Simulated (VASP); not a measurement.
Write the native input for VASP 6.6.1 that does the following.

- Task: single point
- Functional: r2SCAN
- Dispersion: rVV10
- Potentials or basis: VASP PAW PBE potentials, release 64 (Y_sv, Cu, F)
- Cutoff: 660 eV
- k mesh: 8 × 8 × 8
- Occupations: fermi-dirac, width 0.03 eV
- Spin: no spin polarisation
- Dipole correction: no
- Further INCAR settings: ALGO = Normal; EDIFF = 1e-06; NBANDS = 34

The system is YCuF4.

```
Y Cu F
1.0
    -2.68161    2.68161    2.53551
     2.68161   -2.68161    2.53551
     2.68161    2.68161   -2.53551
Y Cu F
1 1 4
Direct
  0.00000 0.00000 0.00000
  0.75000 0.25000 0.50000
  0.11642 0.54590 0.01875
  0.52715 0.09767 0.98125
  0.90233 0.88358 0.42948
  0.45410 0.47285 0.57052
```

One way to write it, as run:

POSCAR

```
YCuF4
1.0
   -2.6816097077      2.6816097077      2.5355149805
    2.6816097077     -2.6816097077      2.5355149805
    2.6816097077      2.6816097077     -2.5355149805
Y Cu F
1 1 4
Direct
    0.0000000000      0.0000000000      0.0000000000
    0.7500000000      0.2500000000      0.5000000000
    0.1164214860      0.5459030576      1.0187537422
    0.5271493153      0.0976677437     -0.0187537422
    0.9023322563      0.8835785140      0.4294815716
    0.4540969424      0.4728506847      0.5705184284
```

INCAR.step1

```
  ALGO = Normal
  EDIFF = 1E-5
  ENCUT = 660
  GGA = PE
  GGA_COMPAT = F
  ISMEAR = -1
  LASPH = T
  LCHARG = F
  LREAL = F
  LWAVE = T
  NBANDS = 34
  NELM = 120
  PREC = Accurate
  SIGMA = 0.03
```

INCAR.step2

```
  ALGO = Normal
  BPARAM = 11.95
  CPARAM = 0.0093
  EDIFF = 1E-6
  ENCUT = 660
  GGA_COMPAT = F
  ISIF = 2
  ISMEAR = -1
  ISTART = 1
  IVDW_NL = 2
  LASPH = T
  LCHARG = F
  LMIXTAU = T
  LREAL = F
  LUSE_VDW = T
  LWAVE = F
  METAGGA = R2SCAN
  NBANDS = 34
  NELM = 120
  PREC = Accurate
  SIGMA = 0.03
```

KPOINTS

```
k-points
0
Gamma
  8 8 8
```

Potentials or basis: VASP PAW PBE potentials, release 64 (Y_sv, Cu, F).

Launch:

```bash
$ cat potpaw_PBE.64/Y_sv/POTCAR potpaw_PBE.64/Cu/POTCAR potpaw_PBE.64/F/POTCAR > POTCAR
$ cp INCAR.step1 INCAR
$ mpirun -np 1 vasp_std > vasp.out
$ cp INCAR.step2 INCAR
$ mpirun -np 1 vasp_std > vasp.out
```

It gave:

| Property | Result |
| --- | --- |
| Pressure | 0.0 GPa |
| Largest force | 0.045 eV/Å |
| Band gap on the k mesh | 1.72 eV (least direct gap 2.07 eV) |

Caveat: the PAW data sets were made with another functional, which shifts forces and pressure a little.

Run time: 22 min on 1 thread of Oxide Virtual Turin-like Processor (shared host), peak memory 0.65 GiB.
